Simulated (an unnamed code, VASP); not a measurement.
## One calculation of Te2Mo, two programs

File POSCAR:

```
Te2Mo
1.0
    3.5421276173      0.0000000000      0.0000000000
   -1.7710638086      3.0675725001      0.0000000000
    0.0000000000      0.0000000000     13.4266985809
Te Mo
4 2
Direct
    0.3333333333      0.6666666667      0.6174390387
    0.6666666667      0.3333333333      0.1174390387
    0.3333333333      0.6666666667      0.8825609613
    0.6666666667      0.3333333333      0.3825609613
    0.3333333333      0.6666666667      0.2500000000
    0.6666666667      0.3333333333      0.7500000000
```

Contents of INCAR.step1:

```
PREC = Accurate ; ENCUT = 520
EDIFF = 1E-5 ; ISMEAR = 0
SIGMA = 0.01 ; LREAL = F
LASPH = T ; NELM = 100
ALGO = Normal ; ISIF = 2
LWAVE = T ; GGA = PE
NBANDS = 35 ; KPAR = 4
```

INCAR.step2

```
PREC = Accurate ; ENCUT = 520
EDIFF = 1E-6 ; ISMEAR = 0
SIGMA = 0.01 ; LREAL = F
LASPH = T ; NELM = 100
ALGO = Normal ; ISIF = 2
LWAVE = F ; LCHARG = T
GGA = PE ; LHFCALC = T
HFSCREEN = 0.2079 ; PRECFOCK = Fast
LVHAR = T ; ISTART = 1
NBANDS = 35 ; KPAR = 4
```

File KPOINTS:

```
Automatic mesh
0
Gamma
  6 6 2
```

Input for the unnamed code:

```yaml
crystal:
  lattice:
    - [3.5421276173, 0.0, 0.0]
    - [-1.7710638086, 3.0675725001, 0.0]
    - [0.0, 0.0, 13.4266985809]
  atoms:
    - { symbol: Te, position: [0.3333333333, 0.6666666667, 0.6174390387] }
    - { symbol: Te, position: [0.6666666667, 0.3333333333, 0.1174390387] }
    - { symbol: Te, position: [0.3333333333, 0.6666666667, 0.8825609613] }
    - { symbol: Te, position: [0.6666666667, 0.3333333333, 0.3825609613] }
    - { symbol: Mo, position: [0.3333333333, 0.6666666667, 0.25] }
    - { symbol: Mo, position: [0.6666666667, 0.3333333333, 0.75] }
kpoints:
  mp_grid: { grid: [6, 6, 2] }
  band_path:
    path:
      - [0.0, 0.0, 0.0]
      - [0.5, 0.0, 0.0]
      - [0.3333333333, 0.3333333333, 0.0]
      - [0.0, 0.0, 0.5]
      - [0.5, 0.0, 0.5]
      - [0.3333333333, 0.3333333333, 0.5]
      - [-0.091146, 0.044271, 0.0]
      - [0.197917, 0.195313, 0.0]
    npoints: 1
hamiltonian:
  xc: hse06
scf:
  occupations: { method: fixed }
  n_extra_bands: 5
output:
  forces: true
  stress: true
  eigenvalues: true
```

Change from the starting cell: uniaxial_z strain -5.3%.

Alike in both runs: task single point; functional HSE06; k mesh 6 × 6 × 2; no spin polarisation.

```csv
,VASP,unnamed code
version,VASP 6.6.1,unnamed code
potentials or method,"VASP PAW PBE potentials, release 64 (Te, Mo_sv)","plane waves, PAW"
plane-wave cutoff (eV),520,420
occupations,"gaussian, width 0.01 eV",fixed
valence electrons in the cell,52,92
```

|  | VASP | unnamed code | unnamed code less VASP |
| --- | --- | --- | --- |
| gap on the k mesh at the Fermi level (eV) | 0.96 | 0.96 | +0.001 |
| pressure (GPa) | -0.2 | 0.0 | +0.29 |
| traceless stress, the component that is largest in VASP (GPa) | 2.16 | 2.16 | +0.002 |
| rms of the force components (eV/Å) | 0.125 | 0.121 | -0.0038 |

Atom by atom the forces differ by 0.004 eV/Å (rms over components). VASP's potentials hold 52 valence electrons a cell and the unnamed code's 92, so a difference there can come from the potentials and not from the codes. The unnamed code's warnings: stress exchange threshold loose, stress scf threshold loose.

Neither program's run includes spin-orbit coupling.

How long it took:

|  | unnamed code | VASP |
| --- | --- | --- |
| wall time | 142 s | not given |
| run on | 4 threads | 4 cores (one MPI rank each) |
| processor | Arm Neoverse V1 | Intel Xeon Platinum 8488C (Sapphire Rapids) |
| launch command | `dft run input.yaml --threads 4 --pin off --max-ram 4608MiB --backend cpu --events-out ev --progress --plain --runs-dir out` | `mpirun -np 4 vasp_std > vasp.out` |

Each run was timed once on a shared host, so it is rough. A time includes anything else that the run computed. The unnamed code was a development build. These times show the scale of the cost.
